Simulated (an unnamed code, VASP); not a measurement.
## One calculation of Si5Ge, two programs

```
CELL_PARAMETERS angstrom
3.87312 0.00000 0.00000
-1.93656 3.35422 0.00000
0.00000 0.00000 9.48482
ATOMIC_POSITIONS crystal
Si 0.00000 0.00000 0.99675
Si 0.66667 0.33333 0.66653
Si 0.33333 0.66667 0.33668
Si 0.66667 0.33333 0.91530
Si 0.33333 0.66667 0.58463
Ge 0.00000 0.00000 0.25011
```

Alike in both runs: task single point; functional PBE0; k mesh 6 × 6 × 2; no spin polarisation.

|  | VASP | unnamed code |
| --- | --- | --- |
| version | VASP 6.6.1 | unnamed code |
| potentials or method | VASP PAW PBE potentials, release 64 (Si, Ge_d) | plane waves, PAW |
| plane-wave cutoff (eV) | 520 | 420 |
| occupations | gaussian, width 0.01 eV | fixed |
| valence electrons in the cell | 34 | 34 |

|  | VASP | unnamed code | unnamed code less VASP |
| --- | --- | --- | --- |
| gap on the k mesh at the Fermi level (eV) | 1.89 | 1.85 | -0.034 |
| pressure (GPa) | -0.5 | -0.2 | +0.30 |
| traceless stress, the component that is largest in VASP (GPa) | -0.19 | -0.20 | -0.009 |
| rms of the force components (eV/Å) | 0.012 | 0.010 | -0.0027 |

Atom by atom the forces differ by 0.003 eV/Å (rms over components). The unnamed code's warnings: stress exchange threshold loose, stress scf threshold loose.

Time and hardware:

- unnamed code: 133 s of wall time on 4 threads of an Arm Neoverse N1, started by `dft run input.yaml --threads 4 --pin off --max-ram 6451MiB --backend cpu --events-out ev --progress --plain --runs-dir out`.

Each run was timed once on a host shared with other jobs, which can slow it. A run may also have computed things that aren't shown. The unnamed code was a development build. These times show the scale of the cost.
